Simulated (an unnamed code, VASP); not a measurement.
**Two plane-wave programs on AgBr2**

The input INCAR:

```
PREC = Accurate
ENCUT = 630
EDIFF = 1E-7
ISMEAR = 0
SIGMA = 0.1
LREAL = F
LASPH = T
NELM = 120
ALGO = Normal
ISIF = 3
LWAVE = F
LCHARG = F
GGA = PE
IBRION = 2
NSW = 90
EDIFFG = -0.04
GGA_COMPAT = F
NELMIN = 4
```

File KPOINTS:

```
regular mesh
0
Gamma
  4 4 4
```

The input POSCAR:

```
AgBr2
1.0
    4.4352094300      0.0000000000      0.0000000000
    0.0000000000      4.4352094300      0.0000000000
    0.0000000000      0.0000000000      6.2723333200
Ag Br
1 2
Direct
    0.0000000000      0.0000000000      0.0000000000
    0.5000000000      0.0000000000      0.2500000000
    0.0000000000      0.5000000000      0.7500000000
```

Input for the unnamed code:

```yaml
crystal:
  lattice:
    - [4.43520943, 0.0, 0.0]
    - [0.0, 4.43520943, 0.0]
    - [0.0, 0.0, 6.27233332]
  atoms:
    - { symbol: Ag, position: [0.0, 0.0, 0.0] }
    - { symbol: Br, position: [0.5, 0.0, 0.25] }
    - { symbol: Br, position: [0.0, 0.5, 0.75] }
basis:
  ecutwfc: 420
kpoints:
  mp_grid: { grid: [4, 4, 4] }
hamiltonian:
  xc: pbe
scf:
  occupations: { method: gaussian, width: 0.1 }
  lower_state_search: "off"
output:
  forces: true
  stress: true
  eigenvalues: true
relax:
  adjacent_minimum: "off"
  f_tol: 0.04
  max_steps: 70
  cell: { stress_tol: 0.4 }
```

Change from the starting cell: ordered vacancies on the cation sites of zinc blende (P-4m2, No. 115).

Alike in both runs: task relaxation of cell and atoms; functional PBE; k mesh 4 × 4 × 4; occupations gaussian, width 0.1 eV; no spin polarisation.

|  | VASP | unnamed code |
| --- | --- | --- |
| version | VASP 6.6.1 | unnamed code |
| potentials or method | VASP PAW PBE potentials, release 64 (Ag_sv_GW, Br) | scalar-relativistic, plane waves, PAW |
| plane-wave cutoff (eV) | 630 | 420 |
| valence electrons in the cell | 33 | 33 |

```tsv
	VASP	unnamed code	unnamed code less VASP
gap on the k mesh at the Fermi level, each at its own relaxed structure (eV)	none	none	-
relaxed volume (Å³/atom)	32.94	32.44	-0.496
relaxed length of the cell vector where the two differ most in proportion (Å)	6.569	6.184	-0.3846
```

A gap of «none» marks a metal or a gap that the smearing closes. One of these differences is far larger than is usual between the two programs; its cause wasn't traced.

Noted on VASP's run: the volume moved by over 15 %.

Time and hardware:

- unnamed code: 24 s of wall time on 1 thread of an Arm Neoverse V2, started by `dft run input.yaml --threads 1 --pin off --max-ram 2048MiB --backend cpu --events-out ev --progress --plain --runs-dir out`.

Each time is that of a single run on a shared host, so it is rough. The unnamed code's time covers its whole relaxation, of 6 steps. The unnamed code was a development build.
